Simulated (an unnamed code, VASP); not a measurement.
**Li2S in VASP and in the unnamed code**

POSCAR

```
Li2S
1.0
    0.0000000000      2.8540000000      2.8540000000
    2.8540000000      0.0000000000      2.8540000000
    2.8540000000      2.8540000000      0.0000000000
Li S
2 1
Direct
    0.2550573780      0.2550573780      0.2550573780
    0.7550573780      0.7550573780      0.7550573780
    0.0000000000      0.0000000000      0.0000000000
```

Contents of INCAR.step1:

```
SYSTEM = Li2S
PREC     = Accurate       ! precision mode
ENCUT    = 830            ! plane-wave cutoff, eV
ISMEAR   = 0              ! smearing method
SIGMA    = 0.05           ! smearing width, eV
LREAL    = .False.        ! projectors in reciprocal space
LASPH    = .True.         ! aspherical terms in the spheres
NELM     = 120            ! most SCF steps
NBANDS   = 13             ! bands
GGA      = PE             ! functional
ALGO     = Normal         ! electronic algorithm
EDIFF    = 1E-5           ! SCF threshold, eV
LWAVE    = .True.         ! write WAVECAR
LCHARG   = .False.        ! write CHGCAR
GGA_COMPAT= .False.
```

Contents of INCAR.step2:

```
SYSTEM = Li2S
PREC     = Accurate       ! precision mode
ENCUT    = 830            ! plane-wave cutoff, eV
EDIFF    = 1E-6           ! SCF threshold, eV
ISMEAR   = 0              ! smearing method
SIGMA    = 0.05           ! smearing width, eV
LREAL    = .False.        ! projectors in reciprocal space
LASPH    = .True.         ! aspherical terms in the spheres
NELM     = 120            ! most SCF steps
ALGO     = Normal         ! electronic algorithm
ISIF     = 2              ! what is computed and relaxed
LWAVE    = .False.        ! write WAVECAR
LCHARG   = .True.         ! write CHGCAR
METAGGA  = R2SCAN         ! meta-GGA
LMIXTAU  = .True.       
LELF     = .True.         ! ELF
LVHAR    = .True.       
NBANDS   = 13             ! bands
ISTART   = 1            
GGA_COMPAT= .False.
```

KPOINTS

```
regular mesh
0
Gamma
  8 8 8
  0 0 0
```

Input for the unnamed code:

```yaml
crystal:
  lattice:
    - [0.0, 2.854, 2.854]
    - [2.854, 0.0, 2.854]
    - [2.854, 2.854, 0.0]
  atoms:
    - { symbol: Li, position: [0.255057378, 0.255057378, 0.255057378] }
    - { symbol: Li, position: [0.755057378, 0.755057378, 0.755057378] }
    - { symbol: S, position: [0.0, 0.0, 0.0] }
basis:
  ecutwfc: 500
kpoints:
  mp_grid: { grid: [8, 8, 8] }
hamiltonian:
  xc: r2scan
scf:
  occupations: { method: gaussian, width: 0.05 }
output:
  forces: true
  stress: true
  eigenvalues: true
```

Change from the starting cell: all Li atoms moved -0.050 Å, as atom 1 towards its neighbour atom 3 (S) at 2.472 Å.

Alike in both runs: task single point; functional r2SCAN; k mesh 8 × 8 × 8; occupations gaussian, width 0.05 eV; no spin polarisation.

```csv
,VASP,unnamed code
version,VASP 6.6.1,unnamed code
potentials or method,"VASP PAW PBE potentials, release 64 (Li_sv, S), cutoff 830 eV","scalar-relativistic, plane waves, PAW"
valence electrons in the cell,12,12
```

The unnamed code gave:

```
gap on the k mesh at the Fermi level (eV) : 3.88
least direct gap on the mesh (eV)         : 4.91
pressure (GPa)                            : -0.3
rms of the force components (eV/Å)        : 0.078
```

Estimate VASP's values.

gap on the k mesh at the Fermi level (eV): 3.86; least direct gap on the mesh (eV): 5.00; pressure (GPa): -0.5; rms of the force components (eV/Å): 0.080.

VASP's potentials were made for PBE, not for r2SCAN. Atom by atom the forces differ by 0.003 eV/Å (rms over components). With one functional, cell and mesh, what is left measures potentials, basis and numerics.

Time and hardware:

|  | VASP | unnamed code |
| --- | --- | --- |
| wall time | not given | 8.7 s |
| run on | 1 core | 1 thread |
| processor | Intel Xeon 6975P-C (Granite Rapids) | Arm Neoverse V1 |
| launch command | `mpirun -np 1 vasp_std > vasp.out` | `dft run input.yaml --threads 1 --pin off --max-ram 2560MiB --backend cpu --events-out ev --progress --plain --runs-dir out` |

Each run was timed once on a host shared with other jobs, which can slow it. A time includes anything else that the run computed. The unnamed code was a development build.
